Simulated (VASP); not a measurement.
# LiPr3N2 (P-3m1) in VASP: further runs, part 2 of 2

VASP 6.6.1.

## (3) Single point, PBE

INCAR

```
SYSTEM = LiPr3N2
ALGO = Normal
EDIFF = 1E-6
ENCUT = 750
GGA = PE
GGA_COMPAT = .False.
ISIF = 2
ISMEAR = 0
LASPH = .True.
LCHARG = .True.
LELF = .True.
LMAXMIX = 6
LREAL = .False.
LVHAR = .True.
LWAVE = .False.
NBANDS = 32
NELM = 200
PREC = Accurate
SIGMA = 0.1
```

KPOINTS

```
k-points
0
Gamma
  12 12 4
  0 0 0
```

POSCAR

```
LiPr3N2
1.0
    3.6644194970      0.0000000000      0.0000000000
   -1.8322097485      3.1734803745      0.0000000000
    0.0000000000      0.0000000000     12.0984207143
Li Pr N
1 3 2
Direct
    0.0000000000      0.0000000000      0.0000000000
    0.3333333333      0.6666666667      0.2624377526
    0.6666666667      0.3333333333      0.7375622474
    0.0000000000      0.0000000000      0.5000000000
    0.3333333333      0.6666666667      0.6329558597
    0.6666666667      0.3333333333      0.3670441403
```

Potentials or basis: VASP PAW PBE potentials, release 64 (Li_sv, Pr_3, N), 4f in core.

Started as:

```bash
> cat potpaw_PBE.64/Li_sv/POTCAR potpaw_PBE.64/Pr_3/POTCAR potpaw_PBE.64/N/POTCAR > POTCAR
> mpirun -np 1 vasp_std > vasp.out
```

OUTCAR:

```text
SYSTEM = LiPr3N2
   EDIFF = 1E-6
   ENCUT = 750
   GGA = PE
   ISIF = 2
   ISMEAR = 0
   LASPH = .True.
   LREAL = .False.
   NELM = 200
   PREC = Accurate

 ion  position               nearest neighbor table
   1  0.000  0.000  0.000-
   2  0.333  0.667  0.262-   6 2.47   6 2.47   6 2.47   4 3.57   4 3.57   4 3.57
   3  0.667  0.333  0.738-   5 2.47   5 2.47   5 2.47   4 3.57   4 3.57   4 3.57
   4  0.000  0.000  0.500-   5 2.66   6 2.66   5 2.66   6 2.66   6 2.66   5 2.66   2 3.57   3 3.57
                             2 3.57   3 3.57   2 3.57   3 3.57
   5  0.333  0.667  0.633-   3 2.47   3 2.47   3 2.47   4 2.66   4 2.66   4 2.66
   6  0.667  0.333  0.367-   2 2.47   2 2.47   2 2.47   4 2.66   4 2.66   4 2.66

  LATTYP: Found a hexagonal cell.
[... 1047 lines left out ...]
  Total       -0.0734625     -0.0734625     -0.0371473      0.0000000      0.0000000      0.0000000
  in kB       -0.8365787     -0.8365787     -0.4230268      0.0000000      0.0000000      0.0000000
  external PRESSURE =      -0.6987281 kB  Pullay stress =       0.0000000 kB

 VOLUME and BASIS-vectors are now :
 -----------------------------------------------------------------------------
  energy-cutoff  :      750.00
  volume of cell :      140.69
      direct lattice vectors                 reciprocal lattice vectors
     3.664419497  0.000000000  0.000000000     0.272894520  0.157555725  0.000000000
    -1.832209748  3.173480374  0.000000000     0.000000000  0.315111449  0.000000000
     0.000000000  0.000000000 12.098420714     0.000000000  0.000000000  0.082655416

 POSITION                                       TOTAL-FORCE (eV/Angst)
 -----------------------------------------------------------------------------------
      0.00000      0.00000      0.00000        -0.000000      0.000000      0.000000
     -0.00000      2.11565      3.17508         0.000000     -0.000000      0.007231
      1.83221      1.05783      8.92334        -0.000000      0.000000     -0.007231
      0.00000      0.00000      6.04921        -0.000000      0.000000      0.000000
     -0.00000      2.11565      7.65777         0.000000      0.000000      0.010260
      1.83221      1.05783      4.44065         0.000000     -0.000000     -0.010260
 -----------------------------------------------------------------------------------
    total drift:                                0.000000     -0.000000      0.000000

  FREE ENERGIE OF THE ION-ELECTRON SYSTEM (eV)
  ---------------------------------------------------
  free  energy   TOTEN  =       -37.7334634616 eV

  energy  without entropy=      -37.7112054859  energy(sigma->0) =      -37.72233447
```

stdout:

```text
POSCAR found type information on POSCAR LiPrN
 POSCAR found :  3 types and       6 ions
 scaLAPACK will be used
 LDA part: xc-table for (Slater+PW92), standard interpolation
 POSCAR, INCAR and KPOINTS ok, starting setup
 FFT: planning ... GRIDC
 FFT: planning ... GRID_SOFT
 FFT: planning ... GRID
 WAVECAR not read
 entering main loop
```

It took 5.7 min on 1 thread of Intel Xeon 6975P-C (Granite Rapids), shared host; peak memory 0.68 GiB.

What came out:

```
Free energy            : -37.7335 eV
Pressure               : -0.1 GPa
Largest force          : 0.010 eV/Å
Band gap on the k mesh : zero (bands 23 and 24 overlap by 0.64 eV)
```

Forces in eV/Å, atoms in the order of the input:
```
Li   0.000  0.000  0.000
Pr   0.000  0.000  0.007
Pr   0.000  0.000 -0.007
Pr   0.000  0.000  0.000
N    0.000  0.000  0.010
N    0.000  0.000 -0.010
```

Caveat: spin-orbit coupling is left out, which moves the levels of the heavy elements; the 4f electrons are frozen in the core, so they carry no moment and show no levels; the run has no spin polarisation. With open d or f shells a metallic result of PBE can be an artefact of self-interaction; +U or a hybrid may open a gap.

## (4) Single point, PBE

This run uses another cell than the first one, of 23.27 Å³/atom.

INCAR

```
SYSTEM = LiPr3N2
  PREC = Accurate
  ENCUT = 750
  EDIFF = 1E-6
  ISMEAR = 0
  SIGMA = 0.2
  LREAL = .False.
  LASPH = .True.
  NELM = 200
  ALGO = Normal
  ISIF = 2
  LWAVE = .False.
  LCHARG = .False.
  GGA = PE
  NBANDS = 32
  GGA_COMPAT = .False.
  LMAXMIX = 6
```

KPOINTS

```
regular mesh
0
Gamma
  5 5 2
  0 0 0
```

POSCAR

```
LiPr3N2
1.0
    3.6693795882      0.0000000000      0.0000000000
   -1.8346897941      3.1777759395      0.0000000000
    0.0000000000      0.0000000000     11.9728012696
Li Pr N
1 3 2
Direct
    0.0000000000      0.0000000000      0.0000000000
    0.3333333333      0.6666666667      0.2610816937
    0.6666666667      0.3333333333      0.7389183063
    0.0000000000      0.0000000000      0.5000000000
    0.3333333333      0.6666666667      0.6339227334
    0.6666666667      0.3333333333      0.3660772666
```

Started as:

```bash
> cat potpaw_PBE.64/Li_sv/POTCAR potpaw_PBE.64/Pr_3/POTCAR potpaw_PBE.64/N/POTCAR > POTCAR
> mpirun -np 1 vasp_std > vasp.out
```

It took 55 s on 1 thread of Intel Xeon 6975P-C (Granite Rapids), shared host; peak memory 0.39 GiB.

Results (log left out):

| Property | Result |
| --- | --- |
| Free energy | -37.7196 eV |
| Pressure | 0.1 GPa |
| Largest force | 0.055 eV/Å |
| Band gap on the k mesh | zero (bands 23 and 24 overlap by 0.16 eV) |

Forces in eV/Å, atoms in the order of the input:
```
Li   0.000  0.000  0.000
Pr   0.000  0.000  0.055
Pr   0.000  0.000 -0.055
Pr   0.000  0.000  0.000
N    0.000  0.000  0.032
N    0.000  0.000 -0.032
```

Stress tensor (GPa, compression positive):
```
-0.08  0.00  0.00
 0.00 -0.08  0.00
 0.00  0.00  0.43
```

Levels at points of the mesh, in eV from the Fermi level:
| k point | band 21 | band 22 | band 23 | band 24 | band 25 | band 26 |
| --- | --- | --- | --- | --- | --- | --- |
| (0.00, 0.00, 0.00) | -2.80 | -2.52 | -0.78 | 0.74 | 1.44 | 1.44 |
| (0.00, 0.00, 0.50) | -2.80 | -2.34 | -1.12 | 1.15 | 1.44 | 1.44 |

Caveat: the k points lie up to 0.40 Å⁻¹ apart; spin-orbit coupling is left out, which moves the levels of the heavy elements; the 4f electrons are frozen in the core, so they carry no moment and show no levels; the run has no spin polarisation.

## (5) Summary

```tsv
cell	k mesh	smearing	gap on the mesh (eV)	pressure (GPa)	largest force (eV/Å)
a = 3.665, b = 3.665, c = 12.097 Å, angles 90.0, 90.0, 120.0°, 6 atoms, atomic positions A	12 × 12 × 4	gaussian 0.1 eV	none	-0.1	0.01
a = 3.664, b = 3.664, c = 12.098 Å, angles 90.0, 90.0, 120.0°, 6 atoms, atomic positions A	12 × 12 × 4	gaussian 0.1 eV	none	-0.1	0.01
a = 3.669, b = 3.669, c = 11.973 Å, angles 90.0, 90.0, 120.0°, 6 atoms, atomic positions B	5 × 5 × 2	gaussian 0.2 eV	none	0.1	0.05
```

Alike in all rows: task single point; level PBE; potentials or basis VASP PAW PBE potentials, release 64 (Li_sv, Pr_3, N), 4f in core; no spin polarisation; cutoff (eV) 750.

Caveats: some runs use coarse meshes; spin-orbit coupling is left out, which moves the levels of the heavy elements; the 4f electrons are frozen in the core, so they carry no moment and show no levels; the run has no spin polarisation.

Absolute energies hang on the potentials; compare differences alone.
